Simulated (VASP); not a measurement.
# NiO (I4/mmm) in VASP: a series of runs

Runs on NiO. Level: PBE. Tasks: single point.

Program: VASP 6.6.1. These are calculated values, not measurements. Logs are shortened: lines on timing, memory, paths and dates and some standing lists are left out, and cuts for length are marked.

## 1. The cell of the first run

The structure is tetragonal, space group I4/mmm (No. 139). The conventional cell has a = 2.958 Å, b = 2.958 Å, c = 4.266 Å, α = 90.00°, β = 90.00°, γ = 90.00°. Within 2.8 Å of Ni (site symmetry 4/mmm) lie 6 O at 2.09 to 2.13 Å. Within 2.8 Å of O (site symmetry 4/mmm) lie 6 Ni at 2.09 to 2.13 Å.

## 2. Single point, PBE, collinear spin, ferromagnetic start (zz strain of +2 %)

File INCAR:

```
SYSTEM = NiO
PREC     = Accurate       ! precision mode
ENCUT    = 520            ! plane-wave cutoff, eV
EDIFF    = 1E-6           ! SCF threshold, eV
ISMEAR   = -1             ! smearing method
SIGMA    = 0.03           ! smearing width, eV
LREAL    = .False.        ! projectors in reciprocal space
LASPH    = .True.         ! aspherical terms in the spheres
NELM     = 150            ! most SCF steps
ALGO     = Normal         ! electronic algorithm
ISIF     = 2              ! what is computed and relaxed
LWAVE    = .False.        ! write WAVECAR
LCHARG   = .False.        ! write CHGCAR
ISPIN    = 2              ! spin polarisation
MAGMOM   = 1.5 0          ! initial moments
LORBIT   = 11             ! projections on sites
LMAXMIX  = 4              ! l up to which the mixer works
GGA      = PE             ! functional
NBANDS   = 19             ! bands
```

File KPOINTS:

```
Automatic mesh
0
Gamma
  17 17 17
  0 0 0
```

File POSCAR:

```
NiO
1.0
    0.0000000000      2.0913100000      2.1331362000
    2.0913100000      0.0000000000      2.1331362000
    2.0913100000      2.0913100000      0.0000000000
Ni O
1 1
Direct
    0.0000000000      0.0000000000      0.0000000000
    0.5000000000      0.5000000000      0.5000000000
```

Potentials or basis: VASP PAW PBE potentials, release 64 (Ni, O).

Run with:

```console
> cat potpaw_PBE.64/Ni/POTCAR potpaw_PBE.64/O/POTCAR > POTCAR
> mpirun -np 1 vasp_std > vasp.out
```

OUTCAR:

```text
SYSTEM = NiO
   PREC = Accurate
   ENCUT = 520
   EDIFF = 1E-6
   ISMEAR = -1
   LREAL = .False.
   LASPH = .True.
   NELM = 150
   ISIF = 2
   ISPIN = 2
   LORBIT = 11
   GGA = PE

 ion  position               nearest neighbor table
   1  0.000  0.000  0.000-   2 2.09   2 2.09   2 2.09   2 2.09   2 2.13   2 2.13
   2  0.500  0.500  0.500-   1 2.09   1 2.09   1 2.09   1 2.09   1 2.13   1 2.13

  LATTYP: Found a body centered tetragonal cell.
 ALAT       =     2.9575589651
 C/A-ratio  =     1.4424978336

  Lattice vectors:

 A1 = (  -2.0913100000,   0.0000000000,   2.1331362000)
 A2 = (   2.0913100000,   0.0000000000,   2.1331362000)
 A3 = (   0.0000000000,   2.0913100000,  -2.1331362000)

Analysis of symmetry for initial positions (statically):
=====================================================================
 Subroutine PRICEL returns:
 Original cell was already a primitive cell.

 Routine SETGRP: Setting up the symmetry group for a
 body centered tetragonal supercell.

 Subroutine GETGRP returns: Found 16 space group operations
 (whereof 16 operations were pure point group operations)
 out of a pool of 16 trial point group operations.

The static configuration has the point symmetry D_4h.

Analysis of symmetry for dynamics (positions and initial velocities):
=====================================================================
 Subroutine PRICEL returns:
 Original cell was already a primitive cell.

 Routine SETGRP: Setting up the symmetry group for a
 body centered tetragonal supercell.

 Subroutine GETGRP returns: Found 16 space group operations
 (whereof 16 operations were pure point group operations)
 out of a pool of 16 trial point group operations.

The dynamic configuration has the point symmetry D_4h.

Analysis of structural, dynamic, and magnetic symmetry:
=====================================================================
 Subroutine PRICEL returns:
 Original cell was already a primitive cell.

 Routine SETGRP: Setting up the symmetry group for a
 body centered tetragonal supercell.

 Subroutine GETGRP returns: Found 16 space group operations
 (whereof 16 operations were pure point group operations)
 out of a pool of 16 trial point group operations.

The overall configuration has the point symmetry D_4h.

 Subroutine INISYM returns: Found 16 space group operations
 (whereof 16 operations are pure point group operations),
 and found     1 'primitive' translations

----------------------------------------------------------------------------------------

[... 108 lines left out ...]
   EFERMI_NEDOS =   21; number of points for ismear=-14 and -15
   IALGO  =     38    algorithm
   IMIX   =      4    mixing-type and parameters
     AMIX     =   0.40;   BMIX     =  1.00
     AMIX_MAG =   1.60;   BMIX_MAG =  1.00
  volume/ion in A,a.u.               =       9.33        62.96
  Fermi-wavevector in a.u.,A,eV,Ry     =   1.555320  2.939128 32.912759  2.419020
  Thomas-Fermi vector in A             =   2.659278
   LORBIT       =     11    0 simple, 1 ext, 2 COOP (PROOUT), +10 PAW based schemes
   GGA     = PE    functional components
   LHFCALC =     F    Hartree Fock is set to
   AEXX    =    0.0000 exact exchange contribution
   IVDW    =     0    specifies the selected vdW correction
   LEPSILON=     F    determine dielectric tensor
   LRPA    =     F    only Hartree local field effects (RPA)
 spin polarized calculation
  energy-cutoff  :      520.00
  volume of cell :       18.66
 maximum number of plane-waves:       532
   NGX = 11   NGY = 11   NGZ = 11

 number of electron      16.0000013 magnetization       1.7614964

 Free energy of the ion-electron system (eV)
  ---------------------------------------------------
  ext. energy  EPLUGINS =         0.00000000
  ---------------------------------------------------
  free energy    TOTEN  =       -11.47945230 eV

  energy without entropy =      -11.47605114  energy(sigma->0) =      -11.47775172

 E-fermi :   7.5475     XC(G=0): -12.5379

 val. band max:        7.5456837959   @ k =  -0.4706   0.1765   0.1176
 cond. band min:       7.5475766283   @ k =  -0.2353   0.1765   0.0588
 fundamental gap:      0.0018928324
 Fermi energy:         7.5475103905

 spin component 1

 k-point     1 :       0.0000    0.0000    0.0000
  band No.  band energies     occupation
      1     -12.5955      1.00000
      2       4.4268      1.00000
      3       4.4475      1.00000
      4       4.6309      1.00000
      5       4.6309      1.00000
      6       4.6924      1.00000
[... 517 lines left out ...]
     18      34.5869      0.00000
     19      36.8030      0.00000

 [... further k-points ...]

 spin component 2

 k-point     1 :       0.0000    0.0000    0.0000
  band No.  band energies     occupation
      1     -12.1537      1.00000
      2       5.1280      1.00000
      3       5.1280      1.00000
      4       5.2243      1.00000
      5       5.7005      1.00000
      6       5.7889      1.00000
[... 517 lines left out ...]
     18      35.1493      0.00000
     19      37.3964      0.00000

 [... further k-points ...]
[... 5 lines left out ...]
  --------------------------------------------------------------------------------------
  -------------------------------------------------------------------------------------
  Total        0.1018735      0.1018735     -0.0688308      0.0000000      0.0000000      0.0000000
  in kB        8.7475524      8.7475524     -5.9102768      0.0000000      0.0000000      0.0000000
  external PRESSURE =       3.8616093 kB  Pullay stress =       0.0000000 kB

 VOLUME and BASIS-vectors are now :
 -----------------------------------------------------------------------------
  energy-cutoff  :      520.00
  volume of cell :       18.66
      direct lattice vectors                 reciprocal lattice vectors
     0.000000000  2.091310000  2.133136200    -0.239084593  0.239084593  0.234396660
     2.091310000  0.000000000  2.133136200     0.239084593 -0.239084593  0.234396660
     2.091310000  2.091310000  0.000000000     0.239084593  0.239084593 -0.234396660

 POSITION                                       TOTAL-FORCE (eV/Angst)
 -----------------------------------------------------------------------------------
      0.00000      0.00000      0.00000         0.000000     -0.000000      0.000000
      2.09131      2.09131      2.13314        -0.000000      0.000000      0.000000
 -----------------------------------------------------------------------------------
    total drift:                                0.000000     -0.000000     -0.000000

  FREE ENERGIE OF THE ION-ELECTRON SYSTEM (eV)
  ---------------------------------------------------
  free  energy   TOTEN  =       -11.4794523030 eV

  energy  without entropy=      -11.4760511450  energy(sigma->0) =      -11.47775172

 total charge

# of ion       s       p       d       tot
------------------------------------------
    1        0.325   0.387   8.231   8.943
    2        1.557   3.411   0.000   4.968
--------------------------------------------------
tot          1.881   3.799   8.231  13.911

 magnetization (x)

# of ion       s       p       d       tot
------------------------------------------
    1        0.011   0.015   1.422   1.448
    2        0.027   0.242   0.000   0.269
--------------------------------------------------
tot          0.039   0.257   1.422   1.717
```

OSZICAR:

```text
N       E                     dE             d eps       ncg     rms          rms(c)
DAV:   1     0.844790551849E+02    0.84479E+02   -0.70535E+03 32918   0.104E+03
DAV:   2    -0.849923307057E+01   -0.92978E+02   -0.80963E+02 31923   0.235E+02
DAV:   3    -0.137296255228E+02   -0.52304E+01   -0.49906E+01 35531   0.562E+01
DAV:   4    -0.137777113116E+02   -0.48086E-01   -0.48022E-01 34249   0.525E+00
DAV:   5    -0.137784728584E+02   -0.76155E-03   -0.76147E-03 35231   0.659E-01    0.151E+01
DAV:   6    -0.127834406510E+02    0.99503E+00   -0.13335E+01 40020   0.612E+01    0.193E+01
DAV:   7    -0.115083549470E+02    0.12751E+01   -0.46603E+00 39358   0.490E+01    0.616E+00
DAV:   8    -0.114789276885E+02    0.29427E-01   -0.23276E-01 39486   0.768E+00    0.387E+00
DAV:   9    -0.114792969713E+02   -0.36928E-03   -0.40563E-02 46491   0.356E+00    0.111E+00
DAV:  10    -0.114794360914E+02   -0.13912E-03   -0.65594E-03 33068   0.677E-01    0.346E-01
DAV:  11    -0.114794594682E+02   -0.23377E-04   -0.40868E-04 39144   0.451E-01    0.142E-01
DAV:  12    -0.114794495938E+02    0.98743E-05   -0.44905E-04 43252   0.497E-01    0.565E-02
DAV:  13    -0.114794546870E+02   -0.50932E-05   -0.68900E-05 35554   0.979E-02    0.378E-02
DAV:  14    -0.114794510841E+02    0.36029E-05   -0.17678E-05 41524   0.667E-02    0.814E-03
DAV:  15    -0.114794521935E+02   -0.11094E-05   -0.24775E-06 31603   0.156E-02    0.534E-03
DAV:  16    -0.114794523030E+02   -0.10950E-06   -0.27244E-07 16125   0.145E-02
   1 F= -.11479452E+02 E0= -.11477752E+02  d E =-.340116E-02  mag=     1.7618
```

stdout:

```text
POSCAR found type information on POSCAR NiO
 POSCAR found :  2 types and       2 ions
 scaLAPACK will be used
 LDA part: xc-table for (Slater+PW92), standard interpolation
 POSCAR, INCAR and KPOINTS ok, starting setup
 FFT: planning ... GRIDC
 FFT: planning ... GRID_SOFT
 FFT: planning ... GRID
 WAVECAR not read
 entering main loop
```

Run time: 1.7 min. Hardware: 1 thread of Intel Xeon 6975P-C (Granite Rapids), shared host; peak memory 0.33 GiB.

Results:

```yaml
Free_energy: -11.4795 eV
Pressure: 0.4 GPa
Net_moment: 1.76 μB per cell
Site_moments: Ni +1.45; O +0.27 μB
Valence_electrons_inside_the_program's_atomic_spheres: Ni 8.94; O 4.97
```

Caveat: the cell differs from its parent crystal (zz strain of +2 %); a cell with one magnetic atom can't hold antiferromagnetic order, which such compounds often take; semilocal functionals often make such compounds metallic where correlation or magnetic order opens a gap, which also shifts bond lengths.

## 3. Single point, PBE, collinear spin, ferromagnetic start (zz strain of +3 %)

File INCAR:

```
SYSTEM = NiO
PREC = Accurate
ENCUT = 520
EDIFF = 1E-6
ISMEAR = -1
SIGMA = 0.03
LREAL = .False.
LASPH = .True.
NELM = 150
ALGO = Normal
ISIF = 2
LWAVE = .False.
LCHARG = .False.
ISPIN = 2
MAGMOM = 1.5 0
LORBIT = 11
LMAXMIX = 4
GGA = PE
NBANDS = 19
```

KPOINTS is that of step 2.

File POSCAR:

```
NiO
1.0
    0.0000000000      2.0913100000      2.1540493000
    2.0913100000      0.0000000000      2.1540493000
    2.0913100000      2.0913100000      0.0000000000
Ni O
1 1
Direct
    0.0000000000      0.0000000000      0.0000000000
    0.5000000000      0.5000000000      0.5000000000
```

Potentials or basis: VASP PAW PBE potentials, release 64 (Ni, O).

Run with:

```console
> cat potpaw_PBE.64/Ni/POTCAR potpaw_PBE.64/O/POTCAR > POTCAR
> mpirun -np 1 vasp_std > vasp.out
```

Wall time 1.8 min (1 thread of Intel Xeon 6975P-C (Granite Rapids), shared host); peak memory 0.32 GiB.

The run converged. Its results:

* Free energy: -11.4780 eV
* Pressure: -1.1 GPa
* Net moment: 1.78 μB per cell
* Site moments: Ni +1.46; O +0.28 μB
* Valence electrons inside the program's atomic spheres: Ni 8.93; O 4.96

Stress tensor (GPa, compression positive):
```
-0.48  0.00  0.00
 0.00 -0.48  0.00
 0.00  0.00 -2.41
```

Levels at points of the mesh, in eV from the Fermi level:
Spin up:
| k point | band 7 | band 8 | band 9 | band 10 | band 11 | band 12 |
| --- | --- | --- | --- | --- | --- | --- |
| (0.00, 0.00, 0.00) | -2.67 | -2.54 | -2.54 | 1.38 | 17.77 | 18.64 |
Spin down:
| k point | band 5 | band 6 | band 7 | band 8 | band 9 | band 10 |
| --- | --- | --- | --- | --- | --- | --- |
| (0.00, 0.00, 0.00) | -1.84 | -1.71 | -1.71 | -0.55 | -0.51 | 1.74 |

Caveat: the cell differs from its parent crystal (zz strain of +3 %); a cell with one magnetic atom can't hold antiferromagnetic order, which such compounds often take; semilocal functionals often make such compounds metallic where correlation or magnetic order opens a gap, which also shifts bond lengths.
